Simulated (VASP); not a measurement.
# Sb in VASP: notebook, part 2 of 2

VASP 6.6.1. Earlier steps stand in the parts before.

## 4. Single point, PBE+D3(BJ) (layers slid over each other, then relaxed in part)

The input, INCAR:

```
ALGO = Normal
DIPOL = 0.5 0.5 0.371
EDIFF = 1E-6
ENCUT = 520
GGA = PE
IDIPOL = 3
ISIF = 2
ISMEAR = 0
IVDW = 12
LASPH = T
LCHARG = F
LDIPOL = T
LREAL = F
LWAVE = F
NBANDS = 18
NELM = 100
PREC = Accurate
SIGMA = 0.05
```

The input, KPOINTS:

```
k-points
0
Gamma
  9 9 1
```

The input, POSCAR:

```
Sb
1.0
    4.0686848921      0.0000000000      0.0000000000
   -2.0343424461      3.5235844766      0.0000000000
    0.0000000000      0.0000000000     20.8000277116
Sb
4
Direct
    0.3333333333      0.6666666667      0.2957594342
    0.6666666667      0.3333333333      0.2163458656
    0.7777777778      0.7777777778      0.5256176283
    0.4444444444      1.1111111111      0.4463265358
```

Potentials or basis: VASP PAW PBE potentials, release 64 (Sb).

Command:

```bash
$ cat potpaw_PBE.64/Sb/POTCAR > POTCAR
$ mpirun -np 1 vasp_std > vasp.out
```

OUTCAR:

```text
EDIFF = 1E-6
   ENCUT = 520
   GGA = PE
   ISIF = 2
   ISMEAR = 0
   IVDW = 12
   LASPH = T
   LREAL = F
   NELM = 100
   PREC = Accurate
 IVDW          = 12

 ion  position               nearest neighbor table
   1  0.333  0.667  0.296-   2 2.87   2 2.87   2 2.87   4 3.53
   2  0.667  0.333  0.216-   1 2.87   1 2.87   1 2.87
   3  0.778  0.778  0.526-   4 2.87   4 2.87   4 2.87
   4  0.444  0.111  0.446-   3 2.87   3 2.87   3 2.87   1 3.53

  LATTYP: Found a hexagonal cell.
 ALAT       =     4.0686848921
 C/A-ratio  =     5.1122237930

  Lattice vectors:

 A1 = (   4.0686848921,   0.0000000000,   0.0000000000)
 A2 = (  -2.0343424461,   3.5235844766,   0.0000000000)
 A3 = (   0.0000000000,   0.0000000000,  20.8000277116)

Analysis of symmetry for initial positions (statically):
=====================================================================
 Subroutine PRICEL returns:
 Original cell was already a primitive cell.

 Routine SETGRP: Setting up the symmetry group for a
 hexagonal supercell.

 Subroutine GETGRP returns: Found  1 space group operations
 (whereof  1 operations were pure point group operations)
 out of a pool of 24 trial point group operations.

The static configuration has the point symmetry C_1 .

Analysis of symmetry for dynamics (positions and initial velocities):
=====================================================================
 Subroutine PRICEL returns:
 Original cell was already a primitive cell.

 Routine SETGRP: Setting up the symmetry group for a
 hexagonal supercell.

 Subroutine GETGRP returns: Found  1 space group operations
 (whereof  1 operations were pure point group operations)
 out of a pool of 24 trial point group operations.

The dynamic configuration has the point symmetry C_1 .

 Subroutine INISYM returns: Found  1 space group operations
 (whereof  1 operations are pure point group operations),
 and found     1 'primitive' translations

----------------------------------------------------------------------------------------

                                     Primitive cell

  volume of cell :     298.1966

  direct lattice vectors                    reciprocal lattice vectors
     4.068684892  0.000000000  0.000000000     0.245779663  0.141900954  0.000000000
    -2.034342446  3.523584477  0.000000000     0.000000000  0.283801909  0.000000000
     0.000000000  0.000000000 20.800027712     0.000000000  0.000000000  0.048076859

  length of vectors
     4.068684892  4.068684892 20.800027712     0.283801909  0.283801909  0.048076859

  position of ions in fractional coordinates (direct lattice)
     0.333333333  0.666666667  0.295759434
     0.666666667  0.333333333  0.216345866
     0.777777778  0.777777778  0.525617628
     0.444444444  0.111111111  0.446326536

  ion indices of the primitive-cell ions
   primitive index   ion index
                 1           1
                 2           2
                 3           3
                 4           4

----------------------------------------------------------------------------------------

 KPOINTS: k-points

Automatic generation of k-mesh.
 Grid dimensions read from file:
 generate k-points for:    9    9    1
[... 43 lines left out ...]
  0.333333  0.111111  0.000000      2.000000
 -0.111111  0.444444  0.000000      2.000000
 [... further k-points ...]
   k-points           NKPTS =     41   k-points in BZ     NKDIM =     41   number of bands    NBANDS=     18
   number of dos      NEDOS =    301   number of ions     NIONS =      4
   total plane-waves  NPLWV = 144000
   dimension x,y,z NGX =    30 NGY =   30 NGZ =  160
   dimension x,y,z NGXF=    60 NGYF=   60 NGZF=  320
   ions per type =               4
   NGX,Y,Z   is equivalent  to a cutoff of  12.26, 12.26, 12.79 a.u.
   NGXF,Y,Z  is equivalent  to a cutoff of  24.52, 24.52, 25.58 a.u.
 SYSTEM =  unknown system
   PREC   = accura    normal or accurate (medium, high low for compatibility)
   ISTART =      0    job   : 0-new  1-cont  2-samecut
   ICHARG =      2    charge: 1-file 2-atom 10-const
   ISPIN  =      1    spin polarized calculation?
   LNONCOLLINEAR =      F non collinear calculations
   LSORBIT =      F    spin-orbit coupling
   LASPH  =      T    aspherical Exc in radial PAW
   ENCUT  =  520.0 eV  38.22 Ry    6.18 a.u.   7.57  7.57 38.67*2*pi/ulx,y,z
   NELM   =    100;   NELMIN=  2; NELMDL= -5     # of ELM steps
   EDIFF  = 0.1E-05   stopping-criterion for ELM
   LREAL  =      F    real-space projection
   EDIFFG = 0.1E-04   stopping-criterion for IOM
   NSW    =      0    number of steps for IOM
   IBRION =     -1    ionic relax: 0-MD 1-quasi-New 2-CG
   NFREE  =      0    steps in history (QN), initial steepest desc. (CG)
   ISIF   =      2    stress and relaxation
   ISYM   =      2    0-nonsym 1-usesym 2-fastsym
   POTIM  = 0.5000    time-step for ionic-motion
   TEBEG  =    0.0;   TEEND  =   0.0 temperature during run
   PSTRESS=    0.0 pullay stress
   NELECT =      20.0000    total number of electrons
   NUPDOWN=      -1.0000    fix difference up-down
   EMIN   =  10.00;   EMAX   =-10.00  energy-range for DOS
   EFERMI =   0.00;   METHOD = LEGACY
   ISMEAR =     0;   SIGMA  =   0.05  broadening in eV -4-tet -1-fermi 0-gaus
   EFERMI_NEDOS =   21; number of points for ismear=-14 and -15
   IALGO  =     38    algorithm
   IMIX   =      4    mixing-type and parameters
     AMIX     =   0.40;   BMIX     =  1.00
     AMIX_MAG =   1.60;   BMIX_MAG =  1.00
  volume/ion in A,a.u.               =      74.55       503.08
  Fermi-wavevector in a.u.,A,eV,Ry     =   0.665146  1.256945  6.019487  0.442420
  Thomas-Fermi vector in A             =   1.739052
   LORBIT       =      0    0 simple, 1 ext, 2 COOP (PROOUT), +10 PAW based schemes
   GGA     = PE    functional components
   LHFCALC =     F    Hartree Fock is set to
   AEXX    =    0.0000 exact exchange contribution
   IVDW    =    12    specifies the selected vdW correction
   LEPSILON=     F    determine dielectric tensor
   LRPA    =     F    only Hartree local field effects (RPA)
 non-spin polarized calculation
 Gauss-broadening in eV      SIGMA  =   0.05
  energy-cutoff  :      520.00
  volume of cell :      298.20
 maximum number of plane-waves:      8073
   NGX = 15   NGY = 15   NGZ = 77

 dipolmoment           0.000000      0.000000     -0.000003 electrons x Angstroem

 number of electron      20.0000000 magnetization

 dipolmoment           0.000000      0.000000      0.003834 electrons x Angstroem

 Free energy of the ion-electron system (eV)
  ---------------------------------------------------
  ext. energy  EPLUGINS =         0.00000000
  ---------------------------------------------------
  free energy    TOTEN  =       -16.16640566 eV

  energy without entropy =      -16.16640566  energy(sigma->0) =      -16.16640566

 E-fermi :   0.4771     XC(G=0):  -4.6526

 val. band max:        0.2786907247   @ k =  -0.1111   0.1111   0.0000
 cond. band min:       0.6714682777   @ k =   0.3333  -0.0000   0.0000
 fundamental gap:      0.3927775530
 Fermi energy:         0.4770795877

 k-point     1 :       0.0000    0.0000    0.0000
  band No.  band energies     occupation
      1     -11.7623      2.00000
      2     -11.5420      2.00000
      3      -7.1552      2.00000
      4      -6.1262      2.00000
      5      -1.6592      2.00000
      6      -0.2579      2.00000
[... 481 lines left out ...]
      5      -3.7275      2.00000
      6      -3.1527      2.00000
[... 10 lines left out ...]
     17       5.1761      0.00000
     18       5.7158      0.00000

 [... further k-points ...]

------------------------ aborting loop because EDIFF is reached ----------------------------------------

 vacuum level on the upper side and lower side of the slab       (xc-potential included)        -0.112        -0.158

 Edisp (eV)   -1.27225

 E8    (eV) :    -0.6124

  FORCE on cell =-STRESS in cart. coord.  units (eV):
  Direction    XX          YY          ZZ          XY          YZ          ZX
  --------------------------------------------------------------------------------------
  -------------------------------------------------------------------------------------
  Total       0.28696     0.82276     0.21549    -0.25430     0.76442    -0.15363
  in kB       1.54180     4.42062     1.15781    -1.36633     4.10714    -0.82543
  external pressure =        2.37 kB  Pullay stress =        0.00 kB

 VOLUME and BASIS-vectors are now :
 -----------------------------------------------------------------------------
  energy-cutoff  :      520.00
  volume of cell :      298.20
      direct lattice vectors                 reciprocal lattice vectors
     4.068684892  0.000000000  0.000000000     0.245779663  0.141900954  0.000000000
    -2.034342446  3.523584477  0.000000000     0.000000000  0.283801909  0.000000000
     0.000000000  0.000000000 20.800027712     0.000000000  0.000000000  0.048076859

 POSITION                                       TOTAL-FORCE (eV/Angst)
 -----------------------------------------------------------------------------------
     -0.00000      2.34906      6.15180         0.017790     -0.128817      0.085431
      2.03434      1.17453      4.50000         0.019973     -0.052449     -0.077924
      1.58227      2.74057     10.93286        -0.001460      0.066513      0.079811
      1.58227      0.39151      9.28360        -0.036303      0.114753     -0.087319
 -----------------------------------------------------------------------------------
    total drift:                                0.000072      0.000084     -0.000010

  FREE ENERGIE OF THE ION-ELECTRON SYSTEM (eV)
  ---------------------------------------------------
  free  energy   TOTEN  =       -17.4386570274 eV

  energy  without entropy=      -17.4386570270  energy(sigma->0) =      -17.43865703

 vacuum level on the upper side and lower side of the slab         4.541         4.495
```

OSZICAR:

```text
N       E                     dE             d eps       ncg     rms          rms(c)
DAV:   1     0.106543823566E+03    0.10654E+03   -0.59070E+03  1476   0.781E+02
DAV:   2    -0.588976850745E+01   -0.11243E+03   -0.10704E+03  1966   0.132E+02
DAV:   3    -0.159822903355E+02   -0.10093E+02   -0.99891E+01  2040   0.449E+01
[... 12 lines left out ...]
DAV:  16    -0.161663775463E+02   -0.29984E-04   -0.15139E-06  1672   0.530E-03    0.136E-03
DAV:  17    -0.161663946449E+02   -0.17099E-04   -0.38576E-07  1366   0.253E-03    0.117E-03
DAV:  18    -0.161664025976E+02   -0.79528E-05   -0.16093E-07  1436   0.161E-03    0.576E-04
DAV:  19    -0.161664053503E+02   -0.27527E-05   -0.10066E-07  1288   0.105E-03    0.214E-04
DAV:  20    -0.161664056604E+02   -0.31015E-06   -0.12150E-08  1212   0.530E-04
   1 F= -.17438657E+02 E0= -.17438657E+02  d E =-.379953E-09
```

Wall time 6.3 min (1 thread of Oxide Virtual Turin-like, shared host); peak memory 0.41 GiB.

What came out:

| Quantity | Value |
| --- | --- |
| Free energy | -17.4387 eV |
| Largest force | 0.156 eV/Å |
| Dispersion energy per atom | -0.318 eV |

Forces on the atoms (eV/Å):
```
Sb   0.018 -0.129  0.085
Sb   0.020 -0.052 -0.078
Sb  -0.001  0.067  0.080
Sb  -0.036  0.115 -0.087
```

Levels at points of the mesh, in eV from the Fermi level:
| k point | band 6 | band 7 | band 8 | band 9 | band 10 | band 11 | band 12 | band 13 | band 14 | band 15 |
| --- | --- | --- | --- | --- | --- | --- | --- | --- | --- | --- |
| (0.00, 0.00, 0.00) | -0.73 | -0.67 | -0.59 | -0.57 | -0.36 | 0.91 | 1.75 | 1.97 | 2.09 | 2.22 |

Caveat: the cell differs from its parent crystal (layers slid over each other, then relaxed in part); spin-orbit coupling is left out, which moves the levels of the heavy elements.

## 5. The runs side by side

| cell | largest force (eV/Å) |
| --- | --- |
| as given, atomic positions A | 0.14 |
| as given, atomic positions B | 0.12 |
| as given, atomic positions C | 0.16 |

Alike in all rows: task single point; level PBE+D3(BJ); potentials or basis VASP PAW PBE potentials, release 64 (Sb); no spin polarisation; k mesh 9 × 9 × 1; cutoff (eV) 520; smearing gaussian 0.05 eV.

Caveats: spin-orbit coupling is left out, which moves the levels of the heavy elements.

Absolute energies hang on the potentials; compare differences alone.
